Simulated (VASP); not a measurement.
The system is Ac2SeO2.

```
Ac O Se
1.0
     4.25218    0.00000    0.00000
    -2.12609    3.68249    0.00000
     0.00000    0.00000    7.43200
Ac O Se
2 2 1
Direct
  0.33333 0.66667 0.28677
  0.66667 0.33333 0.71323
  0.33333 0.66667 0.62340
  0.66667 0.33333 0.37660
  0.00000 0.00000 0.00000
```

Base run:

```yaml
Program: VASP 6.6.1
Functional: PBEsol
Potentials_or_basis: VASP PAW PBE potentials, release 64 (Ac, O, Se)
Cutoff: 520 eV
k_mesh: 6 × 6 × 4
Occupations: gaussian, width 0.05 eV
Spin: no spin polarisation
```

Its results: band gap on the k mesh 2.21 eV (least direct gap 2.32 eV); pressure -3.4 GPa; largest force 0.148 eV/Å.

Q: The run is repeated on the same cell with these changes: functional from PBEsol to PBE. What comes out?

A: Band gap on the k mesh 2.37 eV (least direct gap 2.47 eV); pressure 0.0 GPa; largest force 0.012 eV/Å.

PBE binds less tightly than PBEsol, so the same cell stands under more pressure.

Caveats: spin-orbit coupling is left out, which moves the levels of the heavy elements; the cell stands under tension (at least some runs); the PAW data sets were made with another functional, which shifts forces and pressure a little (at least some runs).

A k mesh can miss the band edges.

Wall-clock times with 5 atoms in the input: PBEsol single point, 85 s; PBE single point, 1.7 min. They ran on one MPI rank of Intel Xeon Platinum 8124M (Skylake/Cascade Lake). Launch command: `mpirun -np 1 vasp_std > vasp.out`. The times give a sense of scale, and aren't a controlled comparison. The hosts were shared, so the times are rough.
